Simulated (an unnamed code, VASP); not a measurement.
One calculation of Zr2Si2C, two programs

Contents of INCAR:

```
SYSTEM = Zr2Si2C
  PREC = Accurate
  ENCUT = 520
  EDIFF = 1E-7
  ISMEAR = 0
  SIGMA = 0.1
  LREAL = .False.
  LASPH = .True.
  NELM = 150
  ALGO = Normal
  ISIF = 2
  LWAVE = .False.
  LCHARG = .False.
  ISPIN = 2
  MAGMOM = 1 1 0 0 0
  LORBIT = 11
  LMAXMIX = 4
  GGA = PE
  NBANDS = 30
```

File KPOINTS:

```
regular mesh
0
Gamma
  6 6 4
  0 0 0
```

Contents of POSCAR:

```
Zr2Si2C
1.0
    4.6367083583      0.0000000000      0.0000000000
   -2.3183541792      4.0155072283      0.0000000000
    0.0000000000      0.0000000000      6.1259910644
Zr Si C
2 2 1
Direct
    0.6666666667      0.3333333333      0.5000000000
    0.3333333333      0.6666666667      0.5000000000
    0.0000000000      0.0000000000      0.7134221436
    0.0000000000      0.0000000000      0.2865778564
    0.0000000000      0.0000000000      0.0000000000
```

Input for the unnamed code:

```yaml
crystal:
  lattice:
    - [4.6367083583, 0.0, 0.0]
    - [-2.3183541792, 4.0155072283, 0.0]
    - [0.0, 0.0, 6.1259910644]
  atoms:
    - { symbol: Zr, position: [0.6666666667, 0.3333333333, 0.5], spin: 1.0 }
    - { symbol: Zr, position: [0.3333333333, 0.6666666667, 0.5], spin: 1.0 }
    - { symbol: Si, position: [0.0, 0.0, 0.7134221436] }
    - { symbol: Si, position: [0.0, 0.0, 0.2865778564] }
    - { symbol: C, position: [0.0, 0.0, 0.0] }
basis:
  ecutwfc: 420
kpoints:
  mp_grid: { grid: [6, 6, 4] }
hamiltonian:
  xc: pbe
scf:
  occupations: { method: gaussian, width: 0.1 }
  lower_state_search: "off"
output:
  forces: true
  stress: true
  eigenvalues: true
  populations: true
magnetization:
  spin_polarized: true
```

Alike in both runs: task single point; functional PBE; k mesh 6 × 6 × 4; occupations gaussian, width 0.1 eV; collinear spin.

|  | VASP | unnamed code |
| --- | --- | --- |
| version | VASP 6.6.1 | unnamed code |
| potentials or method | VASP PAW PBE potentials, release 64 (Zr_sv, Si, C) | scalar-relativistic, plane waves, PAW |
| plane-wave cutoff (eV) | 520 | 420 |
| valence electrons in the cell | 36 | 36 |

```csv
,VASP,unnamed code,unnamed code less VASP
gap on the k mesh at the Fermi level (eV),none,none,-
pressure (GPa),0.0,0.0,-0.02
net moment per atom (μB),0.00,0.00,0.000
```

A gap of «none» marks a metal or a gap that the smearing closes. The unnamed code's warnings: seeded moment not kept.

Run times:

|  | unnamed code | VASP |
| --- | --- | --- |
| wall time | 6.5 s | not given |
| run on | 1 thread | 1 core |
| processor | AMD EPYC 9R45 (Zen 5) | virtual AMD Turin |
| launch command | `dft run input.yaml --threads 1 --pin off --max-ram 2560MiB --backend cpu --events-out ev --progress --plain --runs-dir out` | `mpirun -np 1 vasp_std > vasp.out` |

Each time is that of a single run on a host shared with other jobs, which can slow it. A run may also have computed things that aren't shown. The unnamed code was a development build. These times show the scale of the cost.
